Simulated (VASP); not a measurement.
# H6C2SO (P2_1/c) in VASP: notebook, part 2 of 2

VASP 6.6.1. Earlier steps stand in the parts before.

### Step 3. Single point, PBE+D3(BJ)

This run uses another cell than the first one, of 9.82 Å³/atom.

The input, INCAR:

```
SYSTEM = H6C2SO
PREC = Accurate
ENCUT = 520
EDIFF = 1E-6
ISMEAR = 0
SIGMA = 0.02
LREAL = Auto
LASPH = .TRUE.
NELM = 100
ALGO = Normal
ISIF = 2
LWAVE = .FALSE.
LCHARG = .FALSE.
GGA = PE
IVDW = 12
NBANDS = 78
```

The input, KPOINTS:

```
regular mesh
0
G
  4 4 2
  0 0 0
```

The input, POSCAR:

```
H6C2SO
1.0
    5.2764101705      0.0000000000     -0.0067992765
    0.0000000000      6.7650533566      0.0000000000
   -0.9654331525      0.0000000000     11.0070789825
H C S O
24 8 4 4
Direct
    0.2409124653      0.9206728676      0.0333137488
    0.7590875347      0.4206728676      0.4666862512
    0.7590875347      0.0793271324      0.9666862512
    0.2409124653      0.5793271324      0.5333137488
    0.2602879226      0.8124003920      0.1844305009
    0.7397120774      0.3124003920      0.3155694991
    0.7397120774      0.1875996080      0.8155694991
    0.2602879226      0.6875996080      0.6844305009
    0.5225611293      0.9557178191      0.1379651313
    0.4774388707      0.4557178191      0.3620348687
    0.4774388707      0.0442821809      0.8620348687
    0.5225611293      0.5442821809      0.6379651313
    0.2146289355      0.2932482889     -0.0056152276
    0.7853710645      0.7932482889      0.5056152276
    0.7853710645      0.7067517111      1.0056152276
    0.2146289355      0.2067517111      0.4943847724
    0.2187309212      0.4766564352      0.1139216315
    0.7812690788      0.9766564352      0.3860783685
    0.7812690788      0.5233435648      0.8860783685
    0.2187309212      0.0233435648      0.6139216315
    0.4977510290      0.3297937819      0.0964625924
    0.5022489710      0.8297937819      0.4035374076
    0.5022489710      0.6702062181      0.9035374076
    0.4977510290      0.1702062181      0.5964625924
    0.3150981440      0.9371011181      0.1288505392
    0.6849018560      0.4371011181      0.3711494608
    0.6849018560      0.0628988819      0.8711494608
    0.3150981440      0.5628988819      0.6288505392
    0.2889396715      0.3322237842      0.0871632491
    0.7110603285      0.8322237842      0.4128367509
    0.7110603285      0.6677762158      0.9128367509
    0.2889396715      0.1677762158      0.5871632491
    0.1792921869      0.1533124116      0.1925512689
    0.8207078131      0.6533124116      0.3074487311
    0.8207078131      0.8466875884      0.8074487311
    0.1792921869      0.3466875884      0.6925512689
    0.8918971051      0.1375457107      0.1656338045
    0.1081028949      0.6375457107      0.3343661955
    0.1081028949      0.8624542893      0.8343661955
    0.8918971051      0.3624542893      0.6656338045
```

Potentials or basis: VASP PAW PBE potentials, release 64 (H, C, S, O).

On the command line:

```bash
cat potpaw_PBE.64/H/POTCAR potpaw_PBE.64/C/POTCAR potpaw_PBE.64/S/POTCAR potpaw_PBE.64/O/POTCAR > POTCAR
mpirun -np 1 vasp_std > vasp.out
```

OUTCAR:

```text
SYSTEM = H6C2SO
   PREC = Accurate
   ENCUT = 520
   EDIFF = 1E-6
   ISMEAR = 0
   LREAL = Auto
   LASPH = .TRUE.
   NELM = 100
   ISIF = 2
   GGA = PE
   IVDW = 12
 IVDW          = 12

 ion  position               nearest neighbor table
   1  0.241  0.921  0.033-  25 1.10
   2  0.759  0.421  0.467-  26 1.10
   3  0.759  0.079  0.967-  27 1.10
[... 1519 lines left out ...]
  -------------------------------------------------------------------------------------
  Total      -1.06148    -0.82932    -0.62952     0.00000     0.00000     0.05058
  in kB      -4.32903    -3.38220    -2.56736     0.00000     0.00000     0.20626
  external pressure =       -3.43 kB  Pullay stress =        0.00 kB

 VOLUME and BASIS-vectors are now :
 -----------------------------------------------------------------------------
  energy-cutoff  :      520.00
  volume of cell :      392.86
      direct lattice vectors                 reciprocal lattice vectors
     5.276410171  0.000000000 -0.006799276     0.189544218  0.000000000  0.016624962
     0.000000000  6.765053357  0.000000000     0.000000000  0.147818494  0.000000000
    -0.965433152  0.000000000 11.007078982     0.000117085  0.000000000  0.090860894

 POSITION                                       TOTAL-FORCE (eV/Angst)
 -----------------------------------------------------------------------------------
      1.23899      6.22840      0.36505        -0.008684      0.001993     -0.021803
      3.55470      2.84587      5.13169         0.008684      0.001993      0.021803
      3.07199      0.53665     10.63523         0.008684     -0.001993      0.021803
      0.75627      3.91918      5.86859        -0.008684     -0.001993     -0.021803
      1.19533      5.49593      2.02827        -0.010642     -0.016959      0.017278
      3.59836      2.11341      3.46847         0.010642     -0.016959     -0.017278
[... 32 lines left out ...]
     -0.23513      5.83455      9.18320        -0.102221     -0.005093     -0.019518
      4.06339      2.45202      7.32062         0.102221     -0.005093      0.019518
 -----------------------------------------------------------------------------------
    total drift:                               -0.000000      0.000000      0.000000

  FREE ENERGIE OF THE ION-ELECTRON SYSTEM (eV)
  ---------------------------------------------------
  free  energy   TOTEN  =      -205.1912620126 eV

  energy  without entropy=     -205.1912620126  energy(sigma->0) =     -205.19126201
```

It took 23 min on 1 thread of Intel Xeon Platinum 8259CL at 2.50GHz (Skylake/Cascade Lake), shared host; peak memory 0.64 GiB.

What came out:

```
Free energy                : -205.1913 eV
Pressure                   : -0.3 GPa
Largest force              : 0.104 eV/Å
Band gap on the k mesh     : 4.19 eV
Dispersion energy per atom : -0.068 eV
```

Forces in eV/Å, atoms in the order of the input:
```
H   -0.009  0.002 -0.022
H    0.009  0.002  0.022
H    0.009 -0.002  0.022
H   -0.009 -0.002 -0.022
H   -0.011 -0.017  0.017
H    0.011 -0.017 -0.017
H    0.011  0.017 -0.017
H   -0.011  0.017  0.017
H    0.025  0.007  0.002
H   -0.025  0.007 -0.002
H   -0.025 -0.007 -0.002
H    0.025 -0.007  0.002
H   -0.008 -0.009 -0.015
H    0.008 -0.009  0.015
H    0.008  0.009  0.015
H   -0.008  0.009 -0.015
H   -0.009  0.019  0.007
H    0.009  0.019 -0.007
H    0.009 -0.019 -0.007
H   -0.009 -0.019  0.007
H    0.024 -0.003  0.002
H   -0.024 -0.003 -0.002
H   -0.024  0.003 -0.002
H    0.024  0.003  0.002
C   -0.032  0.045  0.017
C    0.032  0.045 -0.017
C    0.032 -0.045 -0.017
C   -0.032 -0.045  0.017
C   -0.022 -0.049  0.035
C    0.022 -0.049 -0.035
C    0.022  0.049 -0.035
C   -0.022  0.049  0.035
S   -0.065 -0.015 -0.076
S    0.065 -0.015  0.076
S    0.065  0.015  0.076
S   -0.065  0.015 -0.076
O    0.102  0.005  0.020
O   -0.102  0.005 -0.020
O   -0.102 -0.005 -0.020
O    0.102 -0.005  0.020
```

A k mesh can miss the band edges. As with any semilocal functional, this PBE gap is likely too small.
